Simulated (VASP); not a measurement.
# TaF3 (P1) in VASP: further runs

The runs below take TaF3 through single point, with PBE.

All numbers are computed with VASP 6.6.1; they aren't measurements. Logs are shortened: lines on timing, memory, paths and dates and some standing lists are left out, and cuts for length are marked.

## (1) The cell of the first run

The typed cell holds 4 atoms: a = 3.901 Å, b = 3.901 Å, c = 3.901 Å, α = 90.00°, β = 90.00°, γ = 90.00°.

## (2) Single point, PBE

INCAR reads:

```
ALGO     = Normal         # electronic algorithm
EDIFF    = 1E-6           # SCF threshold, eV
ENCUT    = 600            # plane-wave cutoff, eV
GGA      = PE             # functional
GGA_COMPAT= False        
ISIF     = 2              # what is computed and relaxed
ISMEAR   = -1             # smearing method
LASPH    = True           # aspherical terms in the spheres
LCHARG   = False          # write CHGCAR
LREAL    = False          # projectors in reciprocal space
LWAVE    = False          # write WAVECAR
NBANDS   = 24             # bands
NELM     = 120            # most SCF steps
PREC     = Accurate       # precision mode
SIGMA    = 0.1            # smearing width, eV
```

KPOINTS reads:

```
k-points
0
Gamma
  3 3 3
```

POSCAR reads:

```
TaF3
1.0
    3.9012000000      0.0000000000      0.0000000000
    0.0000000000      3.9012000000      0.0000000000
    0.0000000000      0.0000000000      3.9012000000
Ta F
1 3
Direct
   -0.0030698268     -0.0001457142      0.0016165959
    0.5147785592      0.0025260592      0.0031440264
   -0.0136379580      0.4910016469     -0.0193330748
    0.0280960287      0.0078606226      0.5007921162
```

Potentials or basis: VASP PAW PBE potentials, release 64 (Ta_pv, F).

On the command line:

```console
$ cat potpaw_PBE.64/Ta_pv/POTCAR potpaw_PBE.64/F/POTCAR > POTCAR
$ mpirun -np 1 vasp_std > vasp.out
```

OUTCAR:

```text
EDIFF = 1E-6
   ENCUT = 600
   GGA = PE
   ISIF = 2
   ISMEAR = -1
   LASPH = True
   LREAL = False
   NELM = 120
   PREC = Accurate

 ion  position               nearest neighbor table
   1  0.997  1.000  0.002-   2 1.88   3 1.92   4 1.95   4 1.96   3 1.99   2 2.02
   2  0.515  0.003  0.003-   1 1.88   1 2.02
   3  0.986  0.491  0.981-   1 1.92   1 1.99
   4  0.028  0.008  0.501-   1 1.95   1 1.96

  LATTYP: Found a simple cubic cell.
 ALAT       =     3.9012000000

  Lattice vectors:

 A1 = (   3.9012000000,   0.0000000000,   0.0000000000)
 A2 = (   0.0000000000,   3.9012000000,   0.0000000000)
 A3 = (   0.0000000000,   0.0000000000,   3.9012000000)

Analysis of symmetry for initial positions (statically):
=====================================================================
 Subroutine PRICEL returns:
 Original cell was already a primitive cell.

 Routine SETGRP: Setting up the symmetry group for a
 simple cubic supercell.

 Subroutine GETGRP returns: Found  1 space group operations
 (whereof  1 operations were pure point group operations)
 out of a pool of 48 trial point group operations.

The static configuration has the point symmetry C_1 .

Analysis of symmetry for dynamics (positions and initial velocities):
=====================================================================
 Subroutine PRICEL returns:
 Original cell was already a primitive cell.

 Routine SETGRP: Setting up the symmetry group for a
 simple cubic supercell.

 Subroutine GETGRP returns: Found  1 space group operations
 (whereof  1 operations were pure point group operations)
 out of a pool of 48 trial point group operations.

The dynamic configuration has the point symmetry C_1 .

 Subroutine INISYM returns: Found  1 space group operations
 (whereof  1 operations are pure point group operations),
 and found     1 'primitive' translations

----------------------------------------------------------------------------------------

                                     Primitive cell

  volume of cell :      59.3738

  direct lattice vectors                    reciprocal lattice vectors
     3.901200000  0.000000000  0.000000000     0.256331385  0.000000000  0.000000000
     0.000000000  3.901200000  0.000000000     0.000000000  0.256331385  0.000000000
     0.000000000  0.000000000  3.901200000     0.000000000  0.000000000  0.256331385

  length of vectors
     3.901200000  3.901200000  3.901200000     0.256331385  0.256331385  0.256331385

  position of ions in fractional coordinates (direct lattice)
     0.996930173  0.999854286  0.001616596
     0.514778559  0.002526059  0.003144026
     0.986362042  0.491001647  0.980666925
     0.028096029  0.007860623  0.500792116

  ion indices of the primitive-cell ions
   primitive index   ion index
                 1           1
                 2           2
                 3           3
                 4           4

----------------------------------------------------------------------------------------

 KPOINTS: k-points

Automatic generation of k-mesh.
 Grid dimensions read from file:
 generate k-points for:    3    3    3

 Generating k-lattice:

  Cartesian coordinates                     Fractional coordinates (reciprocal lattice)
     0.085443795  0.000000000  0.000000000     0.333333333  0.000000000  0.000000000
     0.000000000  0.085443795  0.000000000     0.000000000  0.333333333  0.000000000
     0.000000000  0.000000000  0.085443795     0.000000000  0.000000000  0.333333333

  Length of vectors
     0.085443795  0.085443795  0.085443795

  Shift w.r.t. Gamma in fractional coordinates (k-lattice)
     0.000000000  0.000000000  0.000000000

 Subroutine IBZKPT returns following result:
 ===========================================

 Found     14 irreducible k-points:

 Following reciprocal coordinates:
            Coordinates               Weight
  0.000000  0.000000  0.000000      1.000000
  0.333333  0.000000  0.000000      2.000000
  0.000000  0.333333  0.000000      2.000000
  0.000000  0.000000  0.333333      2.000000
  0.333333  0.333333  0.000000      2.000000
  0.000000  0.333333  0.333333      2.000000
  0.333333  0.000000  0.333333      2.000000
 -0.333333  0.333333  0.000000      2.000000
 -0.333333  0.000000  0.333333      2.000000
  0.000000 -0.333333  0.333333      2.000000
  0.333333  0.333333  0.333333      2.000000
 -0.333333  0.333333  0.333333      2.000000
 -0.333333 -0.333333  0.333333      2.000000
  0.333333 -0.333333  0.333333      2.000000
   k-points           NKPTS =     14   k-points in BZ     NKDIM =     14   number of bands    NBANDS=     24
   number of dos      NEDOS =    301   number of ions     NIONS =      4
   total plane-waves  NPLWV =  32768
   dimension x,y,z NGX =    32 NGY =   32 NGZ =   32
   dimension x,y,z NGXF=    64 NGYF=   64 NGZF=   64
   ions per type =               1   3
   NGX,Y,Z   is equivalent  to a cutoff of  13.64, 13.64, 13.64 a.u.
   NGXF,Y,Z  is equivalent  to a cutoff of  27.27, 27.27, 27.27 a.u.
 SYSTEM =  unknown system
   PREC   = accura    normal or accurate (medium, high low for compatibility)
   ISTART =      0    job   : 0-new  1-cont  2-samecut
   ICHARG =      2    charge: 1-file 2-atom 10-const
   ISPIN  =      1    spin polarized calculation?
   LNONCOLLINEAR =      F non collinear calculations
   LSORBIT =      F    spin-orbit coupling
   LASPH  =      T    aspherical Exc in radial PAW
   ENCUT  =  600.0 eV  44.10 Ry    6.64 a.u.   7.79  7.79  7.79*2*pi/ulx,y,z
   NELM   =    120;   NELMIN=  2; NELMDL= -5     # of ELM steps
   EDIFF  = 0.1E-05   stopping-criterion for ELM
   LREAL  =      F    real-space projection
   EDIFFG = 0.1E-04   stopping-criterion for IOM
   NSW    =      0    number of steps for IOM
   IBRION =     -1    ionic relax: 0-MD 1-quasi-New 2-CG
   NFREE  =      0    steps in history (QN), initial steepest desc. (CG)
   ISIF   =      2    stress and relaxation
   ISYM   =      2    0-nonsym 1-usesym 2-fastsym
   POTIM  = 0.5000    time-step for ionic-motion
   TEBEG  =    0.0;   TEEND  =   0.0 temperature during run
   PSTRESS=    0.0 pullay stress
   NELECT =      32.0000    total number of electrons
   NUPDOWN=      -1.0000    fix difference up-down
   EMIN   =  10.00;   EMAX   =-10.00  energy-range for DOS
   EFERMI =   0.00;   METHOD = LEGACY
   ISMEAR =    -1;   SIGMA  =   0.10  broadening in eV -4-tet -1-fermi 0-gaus
   EFERMI_NEDOS =   21; number of points for ismear=-14 and -15
   IALGO  =     38    algorithm
   IMIX   =      4    mixing-type and parameters
     AMIX     =   0.40;   BMIX     =  1.00
     AMIX_MAG =   1.60;   BMIX_MAG =  1.00
  volume/ion in A,a.u.               =      14.84       100.17
  Fermi-wavevector in a.u.,A,eV,Ry     =   1.332273  2.517631 24.149685  1.774952
  Thomas-Fermi vector in A             =   2.461221
   LORBIT       =      0    0 simple, 1 ext, 2 COOP (PROOUT), +10 PAW based schemes
   GGA     = PE    functional components
   LHFCALC =     F    Hartree Fock is set to
   AEXX    =    0.0000 exact exchange contribution
   IVDW    =     0    specifies the selected vdW correction
   LEPSILON=     F    determine dielectric tensor
   LRPA    =     F    only Hartree local field effects (RPA)
 non-spin polarized calculation
  energy-cutoff  :      600.00
  volume of cell :       59.37
 maximum number of plane-waves:      2003
   NGX = 15   NGY = 15   NGZ = 15

 number of electron      31.9999994 magnetization

 Free energy of the ion-electron system (eV)
  ---------------------------------------------------
  ext. energy  EPLUGINS =         0.00000000
  ---------------------------------------------------
  free energy    TOTEN  =       -25.83042648 eV

  energy without entropy =      -25.65937438  energy(sigma->0) =      -25.74490043

 E-fermi :   4.9264     XC(G=0):  -9.0646

 val. band max:        4.9206555265   @ k =  -0.3333   0.3333   0.0000
 cond. band min:       4.9307467738   @ k =   0.3333   0.3333   0.0000
 fundamental gap:      0.0100912473
 Fermi energy:         4.9263745882

 k-point     1 :       0.0000    0.0000    0.0000
  band No.  band energies     occupation
      1     -32.2545      2.00000
      2     -32.1868      2.00000
      3     -32.1657      2.00000
      4     -24.1205      2.00000
      5     -23.7961      2.00000
      6     -23.7262      2.00000
[... 16 lines left out ...]
     23      13.5502      0.00000
     24      13.8064      0.00000

 k-point     2 :       0.3333    0.0000    0.0000
  band No.  band energies     occupation
      1     -32.5368      2.00000
      2     -32.1823      2.00000
      3     -32.1613      2.00000
      4     -23.9550      2.00000
      5     -23.7217      2.00000
      6     -23.0473      2.00000
[... 16 lines left out ...]
     23      14.2986      0.00000
     24      14.7405      0.00000

 k-point     3 :       0.0000    0.3333    0.0000
  band No.  band energies     occupation
      1     -32.4466      2.00000
      2     -32.2499      2.00000
      3     -32.1795      2.00000
      4     -24.0401      2.00000
      5     -23.7649      2.00000
      6     -22.9321      2.00000
[... 16 lines left out ...]
     23      14.2697      0.00000
     24      14.4013      0.00000
[... 244 lines left out ...]
 k-point    13 :      -0.3333   -0.3333    0.3333
  band No.  band energies     occupation
      1     -32.5273      2.00000
      2     -32.4535      2.00000
      3     -32.4327      2.00000
      4     -23.0667      2.00000
      5     -22.9547      2.00000
      6     -22.9063      2.00000
[... 16 lines left out ...]
     23      12.0803      0.00000
     24      12.2040      0.00000

 k-point    14 :       0.3333   -0.3333    0.3333
  band No.  band energies     occupation
      1     -32.5272      2.00000
      2     -32.4534      2.00000
      3     -32.4330      2.00000
      4     -23.0668      2.00000
      5     -22.9544      2.00000
      6     -22.9066      2.00000
[... 16 lines left out ...]
     23      12.0888      0.00000
     24      12.1972      0.00000

------------------------ aborting loop because EDIFF is reached ----------------------------------------

  FORCE on cell =-STRESS in cart. coord.  units (eV):
  Direction    XX          YY          ZZ          XY          YZ          ZX
  --------------------------------------------------------------------------------------
  -------------------------------------------------------------------------------------
  Total       10.2430142     10.3843903     10.0245153     -0.0513308     -0.0482420     -0.0117472
  in kB      276.4036087    280.2185872    270.5075058     -1.3851407     -1.3017915     -0.3169927
  external PRESSURE =     275.7099006 kB  Pullay stress =       0.0000000 kB

 VOLUME and BASIS-vectors are now :
 -----------------------------------------------------------------------------
  energy-cutoff  :      600.00
  volume of cell :       59.37
      direct lattice vectors                 reciprocal lattice vectors
     3.901200000  0.000000000  0.000000000     0.256331385  0.000000000  0.000000000
     0.000000000  3.901200000  0.000000000     0.000000000  0.256331385  0.000000000
     0.000000000  0.000000000  3.901200000     0.000000000  0.000000000  0.256331385

 POSITION                                       TOTAL-FORCE (eV/Angst)
 -----------------------------------------------------------------------------------
      3.88922      3.90063      0.00631         2.686588     -1.159558     -0.280212
      2.00825      0.00985      0.01227        -2.582794     -0.040116     -0.006120
      3.84800      1.91550      3.82578         0.040198      1.270270      0.164860
      0.10961      0.03067      1.95369        -0.143992     -0.070596      0.121472
 -----------------------------------------------------------------------------------
    total drift:                               -0.000466      0.001285      0.000152

  FREE ENERGIE OF THE ION-ELECTRON SYSTEM (eV)
  ---------------------------------------------------
  free  energy   TOTEN  =       -25.8304264753 eV

  energy  without entropy=      -25.6593743828  energy(sigma->0) =      -25.74490043
```

It took 19 s on 1 thread of AMD EPYC 7R13 (Zen 3), shared host; peak memory 0.15 GiB.

Results:

| Quantity | Value |
| --- | --- |
| Free energy | -25.8304 eV |
| Pressure | 27.6 GPa |
| Largest force | 2.940 eV/Å |
| Band gap on the k mesh | zero (bands 16 and 17 overlap by 2.08 eV) |

Forces on the atoms (eV/Å):
```
Ta   2.687 -1.160 -0.280
F   -2.583 -0.040 -0.006
F    0.040  1.270  0.165
F   -0.144 -0.071  0.121
```

Levels at points of the mesh, in eV from the Fermi level:
```tsv
k point	band 13	band 14	band 15	band 16	band 17	band 18	band 19	band 20
(0.00, 0.00, 0.00)	-9.15	-9.15	-9.12	-1.21	-1.18	-1.12	-0.48	2.61
```

Caveat: the k points lie up to 0.54 Å⁻¹ apart, too coarse for converged energies and pressures of a metal; spin-orbit coupling is left out, which moves the levels of the heavy elements; forces of over 1 eV/Å act on the atoms, so gaps and moduli don't describe the material at rest.

[end of part 1 of 2]

The gap in the log of VASP goes by the Fermi energy; the results here count the filled bands.